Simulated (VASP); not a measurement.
# O (R-3m) in VASP: single point with r2SCAN

Aim: the single point of O with r2SCAN.

Program: VASP 6.6.1. These are calculated values, not measurements. Logs are shortened: lines on timing, memory, paths and dates and some standing lists are left out, and cuts for length are marked.

## Step 1: The cell of the first run

It takes space group R-3m (No. 166, trigonal). The conventional cell has a = 2.847 Å, b = 2.847 Å, c = 10.225 Å, α = 90.00°, β = 90.00°, γ = 120.00°. Within 1.6 Å of O (site symmetry 3m) lie 1 O at 1.18 Å.

## Step 2: Single point, r2SCAN

The input, POSCAR:

```
O
1.0
    1.4233500000      0.8217715100      3.4083000000
   -1.4233500000      0.8217715100      3.4083000000
    0.0000000000     -1.6435430100      3.4083000000
O
2
Direct
    0.0577000000      0.0577000000      0.0577000000
    0.9423000000      0.9423000000      0.9423000000
```

The input, INCAR.step1:

```
PREC = Accurate
ENCUT = 660
ISMEAR = -1
SIGMA = 0.1
LREAL = False
LASPH = True
NELM = 120
NBANDS = 13
GGA = PE
ALGO = Normal
EDIFF = 1E-5
LWAVE = True
LCHARG = False
GGA_COMPAT = False
```

The input, INCAR.step2:

```
PREC = Accurate
ENCUT = 660
EDIFF = 1E-6
ISMEAR = -1
SIGMA = 0.1
LREAL = False
LASPH = True
NELM = 120
ALGO = Normal
ISIF = 2
LWAVE = False
LCHARG = False
METAGGA = R2SCAN
LMIXTAU = True
NBANDS = 13
ISTART = 1
GGA_COMPAT = False
```

The input, KPOINTS:

```
regular mesh
0
Gamma
  9 9 9
```

Potentials or basis: VASP PAW PBE potentials, release 64 (O).

On the command line:

```sh
cat potpaw_PBE.64/O/POTCAR > POTCAR
cp INCAR.step1 INCAR
mpirun -np 1 vasp_std > vasp.out
cp INCAR.step2 INCAR
mpirun -np 1 vasp_std > vasp.out
```

OUTCAR:

```text
PREC = Accurate
   ENCUT = 660
   EDIFF = 1E-6
   ISMEAR = -1
   LREAL = False
   LASPH = True
   NELM = 120
   ISIF = 2
   METAGGA = R2SCAN
   ISTART = 1

 ion  position               nearest neighbor table
   1  0.058  0.058  0.058-   2 1.18
   2  0.942  0.942  0.942-   1 1.18

  LATTYP: Found a trigonal (rhomboedric) cell.
 ALAT       =     3.7838792961
 COS(alpha) =     0.7170049366

  Lattice vectors:

 A1 = (   1.4233500000,   0.8217715100,   3.4083000000)
 A2 = (  -1.4233500000,   0.8217715100,   3.4083000000)
 A3 = (   0.0000000000,  -1.6435430100,   3.4083000000)

Analysis of symmetry for initial positions (statically):
=====================================================================
 Subroutine PRICEL returns:
 Original cell was already a primitive cell.

 Routine SETGRP: Setting up the symmetry group for a
 trigonal (rhombohedral) supercell.

 Subroutine GETGRP returns: Found 12 space group operations
 (whereof 12 operations were pure point group operations)
 out of a pool of 12 trial point group operations.

The static configuration has the point symmetry D_3d.

Analysis of symmetry for dynamics (positions and initial velocities):
=====================================================================
 Subroutine PRICEL returns:
 Original cell was already a primitive cell.

 Routine SETGRP: Setting up the symmetry group for a
 trigonal (rhombohedral) supercell.

 Subroutine GETGRP returns: Found 12 space group operations
 (whereof 12 operations were pure point group operations)
 out of a pool of 12 trial point group operations.

The dynamic configuration has the point symmetry D_3d.

 Subroutine INISYM returns: Found 12 space group operations
 (whereof 12 operations are pure point group operations),
 and found     1 'primitive' translations

----------------------------------------------------------------------------------------

                                     Primitive cell

  volume of cell :      23.9195

  direct lattice vectors                    reciprocal lattice vectors
     1.423350000  0.821771510  3.408300000     0.351283943  0.202813879  0.097800467
    -1.423350000  0.821771510  3.408300000    -0.351283943  0.202813879  0.097800467
     0.000000000 -1.643543010  3.408300000     0.000000000 -0.405627757  0.097800468

  length of vectors
     3.783879296  3.783879296  3.783879295     0.417251494  0.417251494  0.417251494

  position of ions in fractional coordinates (direct lattice)
     0.057700000  0.057700000  0.057700000
     0.942300000  0.942300000  0.942300000

  ion indices of the primitive-cell ions
   primitive index   ion index
                 1           1
                 2           2

----------------------------------------------------------------------------------------

 KPOINTS: regular mesh

Automatic generation of k-mesh.
 Grid dimensions read from file:
 generate k-points for:    9    9    9

 Generating k-lattice:

  Cartesian coordinates                     Fractional coordinates (reciprocal lattice)
     0.039031549  0.022534875  0.010866719     0.111111111  0.000000000 -0.000000000
    -0.039031549  0.022534875  0.010866719     0.000000000  0.111111111 -0.000000000
     0.000000000 -0.045069751  0.010866719     0.000000000  0.000000000  0.111111111

  Length of vectors
     0.046361277  0.046361277  0.046361277

  Shift w.r.t. Gamma in fractional coordinates (k-lattice)
     0.000000000  0.000000000  0.000000000

 Subroutine IBZKPT returns following result:
 ===========================================

 Found     85 irreducible k-points:

 Following reciprocal coordinates:
            Coordinates               Weight
  0.000000  0.000000  0.000000      1.000000
  0.111111 -0.000000 -0.000000      6.000000
  0.222222 -0.000000 -0.000000      6.000000
  0.333333 -0.000000 -0.000000      6.000000
  0.444444 -0.000000 -0.000000      6.000000
  0.111111  0.111111 -0.000000      6.000000
[... 16 lines left out ...]
 -0.333333  0.333333  0.000000      6.000000
  0.444444  0.444444  0.000000      6.000000
 [... further k-points ...]
   k-points           NKPTS =     85   k-points in BZ     NKDIM =     85   number of bands    NBANDS=     13
   number of dos      NEDOS =    301   number of ions     NIONS =      2
   total plane-waves  NPLWV =  32768
   dimension x,y,z NGX =    32 NGY =   32 NGZ =   32
   dimension x,y,z NGXF=    64 NGYF=   64 NGZF=   64
   ions per type =               2
   NGX,Y,Z   is equivalent  to a cutoff of  14.06, 14.06, 14.06 a.u.
   NGXF,Y,Z  is equivalent  to a cutoff of  28.12, 28.12, 28.12 a.u.
 SYSTEM =  unknown system
   PREC   = accura    normal or accurate (medium, high low for compatibility)
   ISTART =      1    job   : 0-new  1-cont  2-samecut
   ICHARG =      0    charge: 1-file 2-atom 10-const
   ISPIN  =      1    spin polarized calculation?
   LNONCOLLINEAR =      F non collinear calculations
   LSORBIT =      F    spin-orbit coupling
   LASPH  =      T    aspherical Exc in radial PAW
   ENCUT  =  660.0 eV  48.51 Ry    6.96 a.u.   7.93  7.93  7.93*2*pi/ulx,y,z
   NELM   =    120;   NELMIN=  2; NELMDL=  0     # of ELM steps
   EDIFF  = 0.1E-05   stopping-criterion for ELM
   LREAL  =      F    real-space projection
   EDIFFG = 0.1E-04   stopping-criterion for IOM
   NSW    =      0    number of steps for IOM
   IBRION =     -1    ionic relax: 0-MD 1-quasi-New 2-CG
   NFREE  =      0    steps in history (QN), initial steepest desc. (CG)
   ISIF   =      2    stress and relaxation
   ISYM   =      2    0-nonsym 1-usesym 2-fastsym
   POTIM  = 0.5000    time-step for ionic-motion
   TEBEG  =    0.0;   TEEND  =   0.0 temperature during run
   PSTRESS=    0.0 pullay stress
   NELECT =      12.0000    total number of electrons
   NUPDOWN=      -1.0000    fix difference up-down
   EMIN   =  10.00;   EMAX   =-10.00  energy-range for DOS
   EFERMI =   0.00;   METHOD = LEGACY
   ISMEAR =    -1;   SIGMA  =   0.10  broadening in eV -4-tet -1-fermi 0-gaus
   EFERMI_NEDOS =   21; number of points for ismear=-14 and -15
   IALGO  =     38    algorithm
   IMIX   =      4    mixing-type and parameters
     AMIX     =   0.40;   BMIX     =  1.00
     AMIX_MAG =   1.60;   BMIX_MAG =  1.00
  volume/ion in A,a.u.               =      11.96        80.71
  Fermi-wavevector in a.u.,A,eV,Ry     =   1.300822  2.458198 23.022943  1.692139
  Thomas-Fermi vector in A             =   2.431996
   LORBIT       =      0    0 simple, 1 ext, 2 COOP (PROOUT), +10 PAW based schemes
   METAGGA = R2SCAN    functional components
   LHFCALC =     F    Hartree Fock is set to
   AEXX    =    0.0000 exact exchange contribution
   IVDW    =     0    specifies the selected vdW correction
   LEPSILON=     F    determine dielectric tensor
   LRPA    =     F    only Hartree local field effects (RPA)
 non-spin polarized calculation
  energy-cutoff  :      660.00
  volume of cell :       23.92
 maximum number of plane-waves:       936
   NGX = 15   NGY = 15   NGZ = 15

 number of electron      12.0000000 magnetization

 Free energy of the ion-electron system (eV)
  ---------------------------------------------------
  ext. energy  EPLUGINS =         0.00000000
  ---------------------------------------------------
  free energy    TOTEN  =       -11.00303551 eV

  energy without entropy =      -10.93818552  energy(sigma->0) =      -10.97061052

 E-fermi :   0.0723     XC(G=0):  -9.7445

 val. band max:        0.0718165213   @ k =   0.2222  -0.0000  -0.0000
 cond. band min:       0.1121781050   @ k =   0.4444   0.1111  -0.0000
 fundamental gap:      0.0403615837
 Fermi energy:         0.0722905144

 k-point     1 :       0.0000    0.0000    0.0000
  band No.  band energies     occupation
      1     -29.4678      2.00000
      2     -14.7588      2.00000
      3      -9.3890      2.00000
      4      -6.8039      2.00000
      5      -6.8039      2.00000
      6       0.6744      0.00484
      7       0.6744      0.00484
      8       8.9737      0.00000
      9      12.5680      0.00000
     10      15.9760      0.00000
     11      19.7906      0.00000
     12      22.4158      0.00000
     13      22.4158      0.00000

 k-point     2 :       0.1111   -0.0000   -0.0000
  band No.  band energies     occupation
      1     -29.4275      2.00000
      2     -14.7428      2.00000
      3      -9.3200      2.00000
      4      -7.0149      2.00000
      5      -6.8510      2.00000
      6       0.4961      0.02847
      7       0.6129      0.00894
      8       9.3790      0.00000
      9      12.5599      0.00000
     10      15.9829      0.00000
     11      19.9354      0.00000
     12      20.7968      0.00000
     13      22.9176      0.00000

 k-point     3 :       0.2222   -0.0000   -0.0000
  band No.  band energies     occupation
      1     -29.3241      2.00000
      2     -14.6990      2.00000
      3      -9.1661      2.00000
      4      -7.5029      2.00000
      5      -6.9683      2.00000
      6       0.0718      1.00237
      7       0.4595      0.04079
      8      10.3447      0.00000
      9      12.5276      0.00000
     10      16.1884      0.00000
     11      17.8963      0.00000
     12      21.4607      0.00000
     13      22.3667      0.00000
[... 305 lines left out ...]
 k-point    23 :      -0.3333    0.3333    0.0000
  band No.  band energies     occupation
      1     -29.0585      2.00000
      2     -14.6991      2.00000
      3      -8.5532      2.00000
      4      -8.2803      2.00000
      5      -7.6392      2.00000
      6      -0.6897      1.99902
      7      -0.2198      1.89779
      8      11.5048      0.00000
      9      13.5511      0.00000
     10      15.8512      0.00000
     11      17.2749      0.00000
     12      20.8609      0.00000
     13      20.8860      0.00000

 k-point    24 :       0.4444    0.4444    0.0000
  band No.  band energies     occupation
      1     -29.0990      2.00000
      2     -14.9561      2.00000
      3      -8.8845      2.00000
      4      -7.5395      2.00000
      5      -7.3858      2.00000
      6      -1.2217      2.00000
      7       0.7200      0.00307
      8      10.8457      0.00000
      9      12.5994      0.00000
     10      16.0631      0.00000
     11      16.5028      0.00000
     12      19.7398      0.00000
     13      23.8763      0.00000

 [... further k-points ...]

------------------------ aborting loop because EDIFF is reached ----------------------------------------

  FORCE on cell =-STRESS in cart. coord.  units (eV):
  Direction    XX          YY          ZZ          XY          YZ          ZX
  --------------------------------------------------------------------------------------
  -------------------------------------------------------------------------------------
  Total       -1.3693057     -1.3693057      5.0288721      0.0000000      0.0000000      0.0000000
  in kB      -91.7189642    -91.7189645    336.8443927      0.0000000      0.0000003      0.0000000
  external PRESSURE =      51.1354880 kB  Pullay stress =       0.0000000 kB

 VOLUME and BASIS-vectors are now :
 -----------------------------------------------------------------------------
  energy-cutoff  :      660.00
  volume of cell :       23.92
      direct lattice vectors                 reciprocal lattice vectors
     1.423350000  0.821771510  3.408300000     0.351283943  0.202813879  0.097800467
    -1.423350000  0.821771510  3.408300000    -0.351283943  0.202813879  0.097800467
     0.000000000 -1.643543010  3.408300000     0.000000000 -0.405627757  0.097800468

 POSITION                                       TOTAL-FORCE (eV/Angst)
 -----------------------------------------------------------------------------------
      0.00000      0.00000      0.58998         0.000000      0.000000      3.752815
      0.00000      0.00000      9.63492         0.000000     -0.000000     -3.752815
 -----------------------------------------------------------------------------------
    total drift:                               -0.000000     -0.000000      0.000000

  FREE ENERGIE OF THE ION-ELECTRON SYSTEM (eV)
  ---------------------------------------------------
  free  energy   TOTEN  =       -11.0030355147 eV

  energy  without entropy=      -10.9381855214  energy(sigma->0) =      -10.97061052
```

It took 95 s on 1 thread of Intel Xeon 8481C, shared host; peak memory 0.19 GiB.

Results:

```
Free energy            : -11.0030 eV
Pressure               : 5.1 GPa
Largest force          : 3.753 eV/Å
Band gap on the k mesh : zero (bands 6 and 7 overlap by 1.17 eV)
```

Forces on the atoms (eV/Å):
```
O    0.000  0.000  3.753
O    0.000  0.000 -3.753
```

Stress tensor (GPa, compression positive):
```
-9.17  0.00  0.00
 0.00 -9.17  0.00
 0.00  0.00 33.68
```

Caveat: the standard files for N, O and F lose accuracy on very short bonds; spin is off for a triplet molecule; the stress differs along the axes, from -9 to 34 GPa; the PAW data sets were made with another functional, which shifts forces and pressure a little.

The gap in the log of VASP goes by the Fermi energy; the results here count the filled bands.